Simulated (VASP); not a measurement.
# Ru (P6_3/mmc) in VASP: vibrations by perturbation theory with PBE

Aim: the vibrations by perturbation theory of Ru with PBE.

Program: VASP 6.6.1. These are calculated values, not measurements. Logs are shortened: lines on timing, memory, paths and dates and some standing lists are left out, and cuts for length are marked.

### 1 The cell of the first run

Symmetry: P6_3/mmc, No. 194, hexagonal system. Conventional cell: a = 2.722 Å, b = 2.722 Å, c = 4.297 Å, α = 90.00°, β = 90.00°, γ = 120.00°. Ru (site symmetry -6m2) has 12 Ru at 2.66 to 2.72 Å within 3.5 Å.

### 2 Vibrations by perturbation theory, PBE

File INCAR:

```
SYSTEM = Ru
PREC = Accurate ; ENCUT = 520
EDIFF = 1E-8 ; ISMEAR = -1
SIGMA = 0.15 ; LREAL = .False.
LASPH = .True. ; NELM = 60
ALGO = Normal ; ISIF = 2
LWAVE = .False. ; LCHARG = .False.
GGA = PE ; NBANDS = 21
IBRION = 8 ; NSW = 1
```

File KPOINTS:

```
regular mesh
0
Gamma
  18 18 10
  0 0 0
```

File POSCAR:

```
Ru
1.0
    2.7220619745      0.0000000000      0.0000000000
   -1.3610309872      2.3573748206      0.0000000000
    0.0000000000      0.0000000000      4.2970415692
Ru
2
Direct
    0.3333333333      0.6666666667      0.2500000000
    0.6666666667      0.3333333333      0.7500000000
```

Potentials or basis: VASP PAW PBE potentials, release 64 (Ru_pv).

Launch:

```console
$ cat potpaw_PBE.64/Ru_pv/POTCAR > POTCAR
$ mpirun -np 1 vasp_std > vasp.out
```

OUTCAR:

```text
SYSTEM = Ru
   PREC = Accurate
   ENCUT = 520
   EDIFF = 1E-8
   ISMEAR = -1
   LREAL = .False.
   LASPH = .True.
   NELM = 60
   ISIF = 2
   GGA = PE
   IBRION = 8
   NSW = 1

 ion  position               nearest neighbor table
   1  0.333  0.667  0.250-   2 2.66   2 2.66   2 2.66   2 2.66   2 2.66   2 2.66
   2  0.667  0.333  0.750-   1 2.66   1 2.66   1 2.66   1 2.66   1 2.66   1 2.66

  LATTYP: Found a hexagonal cell.
 ALAT       =     2.7220619745
 C/A-ratio  =     1.5785979928

  Lattice vectors:

 A1 = (   2.7220619745,   0.0000000000,   0.0000000000)
 A2 = (  -1.3610309872,   2.3573748206,   0.0000000000)
 A3 = (   0.0000000000,   0.0000000000,   4.2970415692)

Analysis of symmetry for initial positions (statically):
=====================================================================
 Subroutine PRICEL returns:
 Original cell was already a primitive cell.

 Routine SETGRP: Setting up the symmetry group for a
 hexagonal supercell.

 Subroutine GETGRP returns: Found 24 space group operations
 (whereof 12 operations were pure point group operations)
 out of a pool of 24 trial point group operations.

The static configuration has the point symmetry D_3d.
 The point group associated with its full space group is D_6h.

Analysis of symmetry for dynamics (positions and initial velocities):
=====================================================================
 Subroutine PRICEL returns:
 Original cell was already a primitive cell.

 Routine SETGRP: Setting up the symmetry group for a
 hexagonal supercell.

 Subroutine GETGRP returns: Found 24 space group operations
 (whereof 12 operations were pure point group operations)
 out of a pool of 24 trial point group operations.

The dynamic configuration has the point symmetry D_3d.
 The point group associated with its full space group is D_6h.

[... 744 lines left out ...]
  energy-cutoff  :      520.00
  volume of cell :       27.57
      direct lattice vectors                 reciprocal lattice vectors
     2.722061974  0.000000000  0.000000000     0.367368564  0.212100340  0.000000000
    -1.361030987  2.357374821  0.000000000     0.000000000  0.424200679  0.000000000
     0.000000000  0.000000000  4.297041569     0.000000000  0.000000000  0.232718251

 POSITION                                       TOTAL-FORCE (eV/Angst)
 -----------------------------------------------------------------------------------
     -0.00000      1.57158      1.07426         0.000000      0.000000      0.000000
      1.36103      0.78579      3.22278        -0.000000     -0.000000      0.000000
 -----------------------------------------------------------------------------------
    total drift:                                0.000000     -0.000000      0.000000

  FREE ENERGIE OF THE ION-ELECTRON SYSTEM (eV)
  ---------------------------------------------------
  free  energy   TOTEN  =       -18.5312972682 eV

  energy  without entropy=      -18.4029599458  energy(sigma->0) =      -18.46712861

[... ionic steps 2 to 3 ...]

--------------------------------------- Ionic step        4  -------------------------------------------

------------------------ aborting loop because EDIFF is reached ----------------------------------------

[... ionic steps 5 to 5 ...]

--------------------------------------- Ionic step        6  -------------------------------------------

 Free energy of the ion-electron system (eV)
  ---------------------------------------------------
  ---------------------------------------------------
  free energy    TOTEN  =        -0.74008895 eV

  energy without entropy =       -0.74008895

------------------------ aborting loop because EDIFF is reached ----------------------------------------

 INTERNAL STRAIN TENSOR  FOR ION    1  DIRECTION 3   (eV/Angst):
 -----------------------------------------------------------------------------
    -0.05897 -0.00000 -0.00000
    -0.00000 -0.05897 -0.00000
     0.00000  0.00000  0.12427

 INTERNAL STRAIN TENSOR FOR ION    2 for displacements in x,y,z  (eV/Angst):
          X           Y           Z          XY          YZ          ZX
  --------------------------------------------------------------------------------
  x     0.00000    -0.00000     0.00000     2.64575     0.00000     0.00000
  y     2.64575    -2.64575    -0.00000    -0.00000     0.00000     0.00000
  z    -0.00000    -0.00000     0.00000    -0.00000     0.00000     0.00000

 SECOND DERIVATIVES (NOT SYMMETRIZED)
 ------------------------------------
               1X          1Y          1Z          2X          2Y          2Z
  1X    -6.742750   -0.000000    0.000000    6.742750    0.000000    0.000000
  1Y    -0.000000   -6.742750    0.000000    0.000000    6.742750    0.000000
  1Z     0.000000    0.000000  -11.401779   -0.000000    0.000000   11.401779
  2X     6.742750    0.000000    0.000000   -6.742750   -0.000000    0.000000
  2Y     0.000000    6.742750    0.000000   -0.000000   -6.742750    0.000000
  2Z    -0.000000    0.000000   11.401779    0.000000    0.000000  -11.401779

 Eigenvectors and eigenvalues of the dynamical matrix
 ----------------------------------------------------

   1 f  =    7.425760 THz    46.657425 2PiTHz  247.696685 cm-1    30.710461 meV
             X         Y         Z           dx          dy          dz
     -0.000000  1.571583  1.074260     0.000000    0.000000   -0.707107
      1.361031  0.785792  3.222781    -0.000000    0.000000    0.707107
[... 16 lines left out ...]
   5 f  =    0.000000 THz     0.000000 2PiTHz    0.000000 cm-1     0.000000 meV
             X         Y         Z           dx          dy          dz
     -0.000000  1.571583  1.074260    -0.000000    0.000000    0.707107
      1.361031  0.785792  3.222781     0.000000    0.000000    0.707107

   6 f/i=    0.000000 THz     0.000000 2PiTHz    0.000002 cm-1     0.000000 meV
             X         Y         Z           dx          dy          dz
     -0.000000  1.571583  1.074260     0.134994   -0.694101   -0.000000
      1.361031  0.785792  3.222781     0.134994   -0.694101    0.000000

--------------------------------------------------------------------------------------------------------

 ELASTIC MODULI CONTR FROM IONIC RELAXATION (kBar)
 Direction    XX          YY          ZZ          XY          YZ          ZX
 --------------------------------------------------------------------------------
 XX         -60.3220     60.3220      0.0000     -0.0000      0.0000      0.0000
 YY          60.3220    -60.3220     -0.0000     -0.0000      0.0000      0.0000
 ZZ           0.0000     -0.0000     -0.0000     -0.0000      0.0000     -0.0000
 XY          -0.0000     -0.0000     -0.0000    -60.3220      0.0000      0.0000
 YZ           0.0000      0.0000      0.0000      0.0000      0.0000      0.0000
 ZX           0.0000      0.0000     -0.0000      0.0000      0.0000     -0.0000
 --------------------------------------------------------------------------------
```

OSZICAR:

```text
N       E                     dE             d eps       ncg     rms          rms(c)
DAV:   1     0.286640223385E+03    0.28664E+03   -0.17488E+04  9348   0.148E+03
DAV:   2    -0.140380221285E+02   -0.30068E+03   -0.29148E+03  9579   0.444E+02
DAV:   3    -0.198419949054E+02   -0.58040E+01   -0.57725E+01 10994   0.689E+01
DAV:   4    -0.198855824434E+02   -0.43588E-01   -0.43541E-01 11539   0.572E+00
[... 58 lines left out ...]
RMM:  18    -0.740088928197E+00   -0.23380E-07   -0.24807E-07 23287   0.303E-05    0.691E-07
RMM:  19    -0.740088936720E+00   -0.85231E-08   -0.23037E-07 19366   0.267E-05    0.494E-07
RMM:  20    -0.740088944041E+00   -0.73207E-08   -0.25811E-07 16685   0.250E-05    0.321E-07
RMM:  21    -0.740088949374E+00   -0.53333E-08   -0.22823E-07 18663   0.243E-05    0.518E-08
 Linear response finished
```

stdout:

```text
POSCAR found type information on POSCAR Ru
 POSCAR found :  1 types and       2 ions
 scaLAPACK will be used
 LDA part: xc-table for (Slater+PW92), standard interpolation
 POSCAR, INCAR and KPOINTS ok, starting setup
 FFT: planning ... GRIDC
 FFT: planning ... GRID_SOFT
 FFT: planning ... GRID
 WAVECAR not read
 entering main loop
 Linear response reoptimize wavefunctions to high precision
 Linear response DOF=           2
 Linear response progress:
 first order change of Fermi-energy   0.17565E-06
 force on displaced ion       1 direction 1 :  -6.743   0.000   0.000
 Linear response progress:
 first order change of Fermi-energy   0.10086E-03
 force on displaced ion       1 direction 3 :   0.000  -0.000 -11.402
 Linear response finished
```

Run time: 12 min. Hardware: 1 thread of Intel Xeon Platinum 8488C (Sapphire Rapids), shared host; peak memory 1 GiB.

What came out:

```yaml
Highest_phonon_frequency_at_Γ: 248 cm⁻¹
```

Phonon frequencies in cm⁻¹ (negative: imaginary):
```tsv
q point	frequencies
(0.000, 0.000, 0.000)	0 0 0 190 190 248
```
